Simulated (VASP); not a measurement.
# Sn (Fm-3m) in VASP: single point with PBEsol

Aim: the single point of Sn with PBEsol.

Everything below comes from runs of VASP 6.6.1. Logs are shortened: lines on timing, memory, paths and dates and some standing lists are left out, and cuts for length are marked.

## Step 1: The cell of the first run

Symmetry: Fm-3m, No. 225, cubic system. Conventional cell: a = 7.208 Å, b = 7.208 Å, c = 7.208 Å, α = 90.00°, β = 90.00°, γ = 90.00°.

This isn't the form of Sn at room conditions, which is tetragonal (white tin).

## Step 2: Single point, PBEsol

File INCAR:

```
SYSTEM = Sn
ALGO = Normal
EDIFF = 1E-6
ENCUT = 500
GGA = PS
GGA_COMPAT = .FALSE.
ISIF = 2
ISMEAR = -1
LASPH = .TRUE.
LCHARG = .FALSE.
LREAL = .FALSE.
LWAVE = .FALSE.
NBANDS = 13
NELM = 120
PREC = Accurate
SIGMA = 0.05
```

File KPOINTS:

```
k-points
0
G
  6 6 6
  0 0 0
```

File POSCAR:

```
Sn
1.0
    0.0000000000      3.6038180000      3.6038180000
    3.6038180000      0.0000000000      3.6038180000
    3.6038180000      3.6038180000      0.0000000000
Sn
1
Direct
    0.0000000000      0.0000000000      0.0000000000
```

Potentials or basis: VASP PAW PBE potentials, release 64 (Sn_d).

Command:

```bash
$ cat potpaw_PBE.64/Sn_d/POTCAR > POTCAR
$ mpirun -np 1 vasp_std > vasp.out
```

OUTCAR:

```text
SYSTEM = Sn
   EDIFF = 1E-6
   ENCUT = 500
   GGA = PS
   ISIF = 2
   ISMEAR = -1
   LASPH = .TRUE.
   LREAL = .FALSE.
   NELM = 120
   PREC = Accurate

 ion  position               nearest neighbor table
   1  0.000  0.000  0.000-

  LATTYP: Found a face centered cubic cell.
 ALAT       =     7.2076360000

  Lattice vectors:

 A1 = (   0.0000000000,   3.6038180000,   3.6038180000)
 A2 = (   3.6038180000,   0.0000000000,   3.6038180000)
 A3 = (   3.6038180000,   3.6038180000,   0.0000000000)

Analysis of symmetry for initial positions (statically):
=====================================================================
 Subroutine PRICEL returns:
 Original cell was already a primitive cell.

 Routine SETGRP: Setting up the symmetry group for a
 face centered cubic supercell.

 Subroutine GETGRP returns: Found 48 space group operations
 (whereof 48 operations were pure point group operations)
 out of a pool of 48 trial point group operations.

The static configuration has the point symmetry O_h .

Analysis of symmetry for dynamics (positions and initial velocities):
=====================================================================
 Subroutine PRICEL returns:
 Original cell was already a primitive cell.

 Routine SETGRP: Setting up the symmetry group for a
 face centered cubic supercell.

 Subroutine GETGRP returns: Found 48 space group operations
 (whereof 48 operations were pure point group operations)
 out of a pool of 48 trial point group operations.

The dynamic configuration has the point symmetry O_h .

 Subroutine INISYM returns: Found 48 space group operations
 (whereof 48 operations are pure point group operations),
 and found     1 'primitive' translations

----------------------------------------------------------------------------------------

                                     Primitive cell

  volume of cell :      93.6092

  direct lattice vectors                    reciprocal lattice vectors
     0.000000000  3.603818000  3.603818000    -0.138741746  0.138741746  0.138741746
     3.603818000  0.000000000  3.603818000     0.138741746 -0.138741746  0.138741746
     3.603818000  3.603818000  0.000000000     0.138741746  0.138741746 -0.138741746

  length of vectors
     5.096568292  5.096568292  5.096568292     0.240307752  0.240307752  0.240307752

  position of ions in fractional coordinates (direct lattice)
     0.000000000  0.000000000  0.000000000

  ion indices of the primitive-cell ions
   primitive index   ion index
                 1           1

----------------------------------------------------------------------------------------

 KPOINTS: k-points

Automatic generation of k-mesh.
 Grid dimensions read from file:
 generate k-points for:    6    6    6

 Generating k-lattice:

  Cartesian coordinates                     Fractional coordinates (reciprocal lattice)
    -0.023123624  0.023123624  0.023123624     0.166666667  0.000000000  0.000000000
     0.023123624 -0.023123624  0.023123624     0.000000000  0.166666667  0.000000000
     0.023123624  0.023123624 -0.023123624     0.000000000  0.000000000  0.166666667

  Length of vectors
     0.040051292  0.040051292  0.040051292

  Shift w.r.t. Gamma in fractional coordinates (k-lattice)
     0.000000000  0.000000000  0.000000000

 Subroutine IBZKPT returns following result:
 ===========================================

 Found     16 irreducible k-points:

 Following reciprocal coordinates:
            Coordinates               Weight
  0.000000  0.000000  0.000000      1.000000
  0.166667  0.000000  0.000000      8.000000
  0.333333  0.000000  0.000000      8.000000
  0.500000  0.000000  0.000000      4.000000
  0.166667  0.166667  0.000000      6.000000
  0.333333  0.166667  0.000000     24.000000
[... 8 lines left out ...]
 -0.333333  0.333333  0.166667     24.000000
 -0.333333  0.500000  0.166667     12.000000
   k-points           NKPTS =     16   k-points in BZ     NKDIM =     16   number of bands    NBANDS=     13
   number of dos      NEDOS =    301   number of ions     NIONS =      1
   total plane-waves  NPLWV =  64000
   dimension x,y,z NGX =    40 NGY =   40 NGZ =   40
   dimension x,y,z NGXF=    80 NGYF=   80 NGZF=   80
   ions per type =               1
   NGX,Y,Z   is equivalent  to a cutoff of  13.05, 13.05, 13.05 a.u.
   NGXF,Y,Z  is equivalent  to a cutoff of  26.10, 26.10, 26.10 a.u.
 SYSTEM =  Sn
   PREC   = accura    normal or accurate (medium, high low for compatibility)
   ISTART =      0    job   : 0-new  1-cont  2-samecut
   ICHARG =      2    charge: 1-file 2-atom 10-const
   ISPIN  =      1    spin polarized calculation?
   LNONCOLLINEAR =      F non collinear calculations
   LSORBIT =      F    spin-orbit coupling
   LASPH  =      T    aspherical Exc in radial PAW
   ENCUT  =  500.0 eV  36.75 Ry    6.06 a.u.   9.29  9.29  9.29*2*pi/ulx,y,z
   NELM   =    120;   NELMIN=  2; NELMDL= -5     # of ELM steps
   EDIFF  = 0.1E-05   stopping-criterion for ELM
   LREAL  =      F    real-space projection
   EDIFFG = 0.1E-04   stopping-criterion for IOM
   NSW    =      0    number of steps for IOM
   IBRION =     -1    ionic relax: 0-MD 1-quasi-New 2-CG
   NFREE  =      0    steps in history (QN), initial steepest desc. (CG)
   ISIF   =      2    stress and relaxation
   ISYM   =      2    0-nonsym 1-usesym 2-fastsym
   POTIM  = 0.5000    time-step for ionic-motion
   TEBEG  =    0.0;   TEEND  =   0.0 temperature during run
   PSTRESS=    0.0 pullay stress
   NELECT =      14.0000    total number of electrons
   NUPDOWN=      -1.0000    fix difference up-down
   EMIN   =  10.00;   EMAX   =-10.00  energy-range for DOS
   EFERMI =   0.00;   METHOD = LEGACY
   ISMEAR =    -1;   SIGMA  =   0.05  broadening in eV -4-tet -1-fermi 0-gaus
   EFERMI_NEDOS =   21; number of points for ismear=-14 and -15
   IALGO  =     38    algorithm
   IMIX   =      4    mixing-type and parameters
     AMIX     =   0.40;   BMIX     =  1.00
     AMIX_MAG =   1.60;   BMIX_MAG =  1.00
  volume/ion in A,a.u.               =      93.61       631.71
  Fermi-wavevector in a.u.,A,eV,Ry     =   0.868983  1.642140 10.274189  0.755132
  Thomas-Fermi vector in A             =   1.987740
   LORBIT       =      0    0 simple, 1 ext, 2 COOP (PROOUT), +10 PAW based schemes
   GGA     = PS    functional components
   LHFCALC =     F    Hartree Fock is set to
   AEXX    =    0.0000 exact exchange contribution
   IVDW    =     0    specifies the selected vdW correction
   LEPSILON=     F    determine dielectric tensor
   LRPA    =     F    only Hartree local field effects (RPA)
 non-spin polarized calculation
  energy-cutoff  :      500.00
  volume of cell :       93.61
 maximum number of plane-waves:      2421
 NGX is ok and might be reduce to    40
   NGX = 19   NGY = 19   NGZ = 19

 number of electron      14.0000001 magnetization

 Free energy of the ion-electron system (eV)
  ---------------------------------------------------
  ext. energy  EPLUGINS =         0.00000000
  ---------------------------------------------------
  free energy    TOTEN  =        -1.62386767 eV

  energy without entropy =       -1.61033498  energy(sigma->0) =       -1.61710132

 E-fermi :  -0.5176     XC(G=0):  -5.8515

 val. band max:       -0.5295664601   @ k =  -0.1667   0.1667   0.0000
 cond. band min:      -0.4774006569   @ k =  -0.3333   0.3333   0.1667
 fundamental gap:      0.0521658031
 Fermi energy:        -0.5176286503

 k-point     1 :       0.0000    0.0000    0.0000
  band No.  band energies     occupation
      1     -22.6120      2.00000
      2     -22.6120      2.00000
      3     -22.6120      2.00000
      4     -22.6120      2.00000
      5     -22.6120      2.00000
      6      -7.5632      2.00000
      7       0.8975      0.00000
      8       0.8975      0.00000
      9       0.8975      0.00000
     10       2.8536      0.00000
     11       6.3598      0.00000
     12       6.3598      0.00000
     13       6.3598      0.00000

 k-point     2 :       0.1667    0.0000    0.0000
  band No.  band energies     occupation
      1     -22.6120      2.00000
      2     -22.6120      2.00000
      3     -22.6118      2.00000
      4     -22.6117      2.00000
      5     -22.6117      2.00000
      6      -7.4750      2.00000
      7       0.0247      0.00004
      8       0.8203      0.00000
      9       0.8203      0.00000
     10       3.6296      0.00000
     11       5.7713      0.00000
     12       6.5461      0.00000
     13       6.5461      0.00000

 k-point     3 :       0.3333    0.0000    0.0000
  band No.  band energies     occupation
      1     -22.6122      2.00000
      2     -22.6122      2.00000
      3     -22.6117      2.00000
      4     -22.6111      2.00000
      5     -22.6111      2.00000
      6      -7.2803      2.00000
      7      -1.0517      1.99995
      8       0.6810      0.00000
      9       0.6810      0.00000
     10       3.8966      0.00000
     11       6.2424      0.00000
     12       6.2424      0.00000
     13       6.3514      0.00000

 k-point     4 :       0.5000    0.0000    0.0000
  band No.  band energies     occupation
      1     -22.6122      2.00000
      2     -22.6122      2.00000
      3     -22.6116      2.00000
      4     -22.6109      2.00000
      5     -22.6109      2.00000
      6      -7.1714      2.00000
      7      -1.4847      2.00000
      8       0.6176      0.00000
      9       0.6176      0.00000
     10       3.7970      0.00000
     11       6.0113      0.00000
     12       6.0113      0.00000
     13       6.5418      0.00000

 k-point     5 :       0.1667    0.1667    0.0000
  band No.  band energies     occupation
      1     -22.6121      2.00000
      2     -22.6120      2.00000
      3     -22.6118      2.00000
      4     -22.6116      2.00000
      5     -22.6116      2.00000
      6      -7.4457      2.00000
      7       0.0425      0.00003
      8       0.6432      0.00000
      9       0.6432      0.00000
     10       3.9442      0.00000
     11       5.2529      0.00000
     12       6.5041      0.00000
     13       6.9230      0.00000
[... 129 lines left out ...]
 k-point    14 :       0.5000    0.3333    0.1667
  band No.  band energies     occupation
      1     -22.6122      2.00000
      2     -22.6118      2.00000
      3     -22.6118      2.00000
      4     -22.6110      2.00000
      5     -22.6109      2.00000
      6      -7.1473      2.00000
      7      -0.9832      1.99982
      8      -0.1913      0.00292
      9       0.3150      0.00000
     10       4.6098      0.00000
     11       5.2098      0.00000
     12       5.6223      0.00000
     13       7.6153      0.00000

 k-point    15 :      -0.3333    0.3333    0.1667
  band No.  band energies     occupation
      1     -22.6122      2.00000
      2     -22.6118      2.00000
      3     -22.6114      2.00000
      4     -22.6113      2.00000
      5     -22.6107      2.00000
      6      -7.0735      2.00000
      7      -1.0435      1.99995
      8      -0.4774      0.61810
      9       0.1534      0.00000
     10       4.6448      0.00000
     11       5.2654      0.00000
     12       6.3430      0.00000
     13       7.0544      0.00000

 k-point    16 :      -0.3333    0.5000    0.1667
  band No.  band energies     occupation
      1     -22.6122      2.00000
      2     -22.6119      2.00000
      3     -22.6115      2.00000
      4     -22.6109      2.00000
      5     -22.6105      2.00000
      6      -7.0399      2.00000
      7      -1.0211      1.99992
      8      -0.3998      0.17312
      9      -0.1263      0.00080
     10       4.1209      0.00000
     11       5.0046      0.00000
     12       6.9968      0.00000
     13       7.1339      0.00000

------------------------ aborting loop because EDIFF is reached ----------------------------------------

  FORCE on cell =-STRESS in cart. coord.  units (eV):
  Direction    XX          YY          ZZ          XY          YZ          ZX
  --------------------------------------------------------------------------------------
  -------------------------------------------------------------------------------------
  Total       -2.1812524     -2.1812524     -2.1812524      0.0000000      0.0000000      0.0000000
  in kB      -37.3334351    -37.3334351    -37.3334351      0.0000000      0.0000000      0.0000000
  external PRESSURE =     -37.3334351 kB  Pullay stress =       0.0000000 kB

 VOLUME and BASIS-vectors are now :
 -----------------------------------------------------------------------------
  energy-cutoff  :      500.00
  volume of cell :       93.61
      direct lattice vectors                 reciprocal lattice vectors
     0.000000000  3.603818000  3.603818000    -0.138741746  0.138741746  0.138741746
     3.603818000  0.000000000  3.603818000     0.138741746 -0.138741746  0.138741746
     3.603818000  3.603818000  0.000000000     0.138741746  0.138741746 -0.138741746

 POSITION                                       TOTAL-FORCE (eV/Angst)
 -----------------------------------------------------------------------------------
      0.00000      0.00000      0.00000         0.000000      0.000000      0.000000
 -----------------------------------------------------------------------------------
    total drift:                               -0.000000      0.000000     -0.000000

  FREE ENERGIE OF THE ION-ELECTRON SYSTEM (eV)
  ---------------------------------------------------
  free  energy   TOTEN  =        -1.6238676713 eV

  energy  without entropy=       -1.6103349761  energy(sigma->0) =       -1.61710132
```

Run time: 21 s. Hardware: 1 thread of Intel Xeon Platinum 8259CL at 2.50GHz (Skylake/Cascade Lake), shared host; peak memory 0.23 GiB.

Results:

```
Free energy            : -1.6239 eV
Pressure               : -3.7 GPa
Band gap on the k mesh : zero (bands 7 and 8 overlap by 1.68 eV)
```

Caveat: the cell stands under tension; the PAW data sets were made with another functional, which shifts forces and pressure a little; spin-orbit coupling is left out, which moves the levels of the heavy elements.
